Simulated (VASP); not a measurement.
**TaN: single point with r2SCAN**

Crystal: TaN.

```xyz
2
Lattice="0.0000 2.0156 2.1790 2.3424 0.0000 2.1790 2.3424 2.0156 0.0000" Properties=species:S:1:pos:R:3 pbc="T T T"
Ta    2.3424    2.0156    2.1790
N     0.0000    0.0000    0.0000
```

This cell differs from its parent crystal: strain +0.0750 x Voigt [1, -1, 0, 0, 0, 0].

```yaml
Program: VASP 6.6.1
Task: single point
Functional: r2SCAN
Potentials_or_basis: VASP PAW PBE potentials, release 64 (Ta_pv, N)
Cutoff: 520 eV
k_mesh: 18 × 18 × 18
Occupations: gaussian, width 0.15 eV
Spin: no spin polarisation
```

```yaml
Pressure: 30.1 GPa
Band_gap_on_the_k_mesh: zero (bands 8 and 9 overlap by 3.88 eV)
```

Stress tensor (GPa, compression positive):
```
-9.15  0.00  0.00
 0.00 87.76  0.00
 0.00  0.00 11.77
```

Levels at points of the mesh, in eV from the Fermi level:
```
           k point  band 6  band 7  band 8  band 9  band 10  band 11
(0.00, 0.00, 0.00)   -4.30   -3.73   -3.05   -2.02    -1.72    -1.12
(0.50, 0.00, 0.00)   -8.44   -8.37    1.60    2.73     2.95     4.04
(0.50, 0.50, 0.00)   -5.59   -5.22   -4.52    1.35     2.67     4.75
(0.50, 0.00, 0.50)   -5.92   -5.47   -5.33    2.35     3.08     4.41
(0.00, 0.50, 0.50)   -5.63   -4.90   -4.34    1.93     3.35     4.03
```

It took 8.2 min on 1 thread of Intel(R) Xeon(R) 6975P-C (Granite Rapids) (shared host), peak memory 0.37 GiB.

Caveat: the cell differs from its parent crystal (strain +0.0750 x Voigt [1, -1, 0, 0, 0, 0]); the stress differs along the axes, from -9 to 88 GPa; the PAW data sets were made with another functional, which shifts forces and pressure a little; spin-orbit coupling is left out, which moves the levels of the heavy elements.
